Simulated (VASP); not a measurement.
**TaN: single point with LDA+U**

Crystal: TaN.

```
Ta N
1.0
     5.18500    0.00000    0.00000
    -2.59250    4.49034    0.00000
     0.00000    0.00000    2.90800
Ta N
3 3
Direct
  0.00000 0.00000 0.00000
  0.33333 0.66667 0.50000
  0.66667 0.33333 0.50000
  0.50000 0.00000 0.00000
  0.50000 0.50000 0.00000
  0.00000 0.50000 0.00000
```

| Item | Value |
| --- | --- |
| Program | VASP 6.6.1 |
| Task | single point |
| Functional | LDA |
| Potentials or basis | VASP PAW LDA potentials, release 64 (Ta_sv_GW, N) |
| Cutoff | 700 eV |
| k mesh | 4 × 4 × 7 |
| Occupations | gaussian, width 0.05 eV |
| Spin | collinear spin, zero start |
| Starting moments | [0.0, 0.0, 0.0, 0.0, 0.0, 0.0] μB |
| Hubbard terms | Ta d U = 4.0 eV |
| Dipole correction | no |
| Further INCAR settings | ALGO = Normal; EDIFF = 1e-06; NBANDS = 40 |

```
Pressure                                              : 8.6 GPa
Band gap on the k mesh                                : zero (filled and empty bands overlap)
Net moment                                            : 0.00 μB per cell
Valence electrons inside the program's atomic spheres : Ta 11.29, 11.73 (each value once); N 3.79
```

Stress tensor (GPa, compression positive):
```
7.99 0.00 0.00
0.00 7.99 0.00
0.00 0.00 9.76
```

Levels at points of the mesh, in eV from the Fermi level:
Spin up:
```
           k point  band 24  band 25  band 26  band 27  band 28  band 29  band 30  band 31
(0.00, 0.00, 0.00)    -3.13    -2.72    -2.09    -1.10    -1.10     0.92     0.92     1.00
(0.50, 0.00, 0.00)    -3.56    -3.04    -1.86    -0.66     1.44     1.96     2.05     2.37
```
Spin down:
```
           k point  band 25  band 26  band 27  band 28  band 29  band 30
(0.00, 0.00, 0.00)    -2.72    -2.09    -1.10    -1.10     0.92     0.92
(0.50, 0.00, 0.00)    -3.04    -1.86    -0.66     1.44     1.96     2.05
```

Eigenvalues of the final occupation matrices:
```tsv
site	spin	trace	eigenvalues
site 1 d	1	1.05	0.15 0.15 0.24 0.24 0.26
site 1 d	2	1.05	0.15 0.15 0.24 0.24 0.26
site 2 d	1	1.14	0.21 0.21 0.23 0.23 0.26
site 2 d	2	1.14	0.21 0.21 0.23 0.23 0.26
site 3 d	1	1.14	0.21 0.21 0.23 0.23 0.26
site 3 d	2	1.14	0.21 0.21 0.23 0.23 0.26
```

It took 6.3 min on 1 thread of AMD EPYC 7R43 64-Core Processor (Zen 3) (shared host), peak memory 0.24 GiB.

Caveat: the cell stands under pressure; spin-orbit coupling is left out, which moves the levels of the heavy elements.
